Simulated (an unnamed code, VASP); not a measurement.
## GaP in VASP and in the unnamed code

Contents of POSCAR:

```
GaP
1.0
   -0.0205754061      2.7260561090      2.7466315152
    2.7260561090     -0.0205754061      2.7466315152
    2.7054807029      2.7054807029      0.0000000000
Ga P
1 1
Direct
   -0.0010095043     -0.0010095043      0.0010095043
    0.2510095043      0.2510095043      0.2489904957
```

INCAR.step1

```
ALGO = Normal ; EDIFF = 1E-5
ENCUT = 400 ; GGA = PE
GGA_COMPAT = False ; ISIF = 2
ISMEAR = 0 ; LASPH = True
LCHARG = False ; LREAL = False
LWAVE = True ; NBANDS = 16
NELM = 120 ; PREC = Accurate
SIGMA = 0.01
```

Contents of INCAR.step2:

```
ALGO = Normal ; EDIFF = 1E-6
ENCUT = 400 ; GGA = PE
GGA_COMPAT = False ; HFSCREEN = 0.2079
ISIF = 2 ; ISMEAR = 0
ISTART = 1 ; LASPH = True
LCHARG = False ; LHFCALC = True
LREAL = False ; LWAVE = False
NBANDS = 16 ; NELM = 120
PREC = Accurate ; PRECFOCK = Normal
SIGMA = 0.01
```

Contents of KPOINTS:

```
k-points
0
Gamma
  6 6 6
```

Input for the unnamed code:

```yaml
crystal:
  lattice:
    - [-0.0205754061, 2.726056109, 2.7466315152]
    - [2.726056109, -0.0205754061, 2.7466315152]
    - [2.7054807029, 2.7054807029, 0.0]
  atoms:
    - { symbol: Ga, position: [-0.0010095043, -0.0010095043, 0.0010095043] }
    - { symbol: P, position: [0.2510095043, 0.2510095043, 0.2489904957] }
basis:
  ecutwfc: 420
kpoints:
  mp_grid: { grid: [6, 6, 6] }
  band_path:
    path:
      - [0.0, 0.0, 0.0]
      - [0.0, 0.0, 0.0]
      - [0.4423790742, 0.4423790742, 0.0]
      - [0.0, 0.4274792443, 0.4274792443]
      - [0.5, 0.5, 0.5]
      - [0.0, 0.5, 0.0]
    npoints: 1
hamiltonian:
  xc: hse06
  pseudopotentials: { kind: paw, paw: { folder: soft_1 } }
scf:
  occupations: { method: fixed }
  n_extra_bands: 5
output:
  eigenvalues: true
```

Alike in both runs: task single point; functional HSE06; k mesh 6 × 6 × 6; no spin polarisation.

```csv
,VASP,unnamed code
version,VASP 6.6.1,unnamed code
potentials or method,"VASP PAW PBE potentials, release 64 (Ga_d, P)","scalar-relativistic, plane waves, PAW"
plane-wave cutoff (eV),400,420
occupations,"gaussian, width 0.01 eV",fixed
valence electrons in the cell,18,18
```

The unnamed code gave:

| Quantity | Value |
| --- | --- |
| gap on the k mesh at the Fermi level (eV) | 2.21 |
| least direct gap on the mesh (eV) | 2.64 |

Problem. Which values does VASP return?

Solution. gap on the k mesh at the Fermi level (eV): 2.22; least direct gap on the mesh (eV): 2.63.

How long it took:

|  | VASP | unnamed code |
| --- | --- | --- |
| wall time | not given | 34 s |
| run on | 1 core | 4 threads |
| processor | Intel Xeon 8259CL | Intel Xeon Platinum 8375C (Ice Lake) |
| launch command | `mpirun -np 1 vasp_std > vasp.out` | `dft run input.yaml --threads 4 --pin off --max-ram 10240MiB --backend cpu --events-out ev --progress --plain --runs-dir out` |

Each time is that of a single run on a shared host, so it is rough. A time includes anything else that the run computed. The unnamed code was a development build.
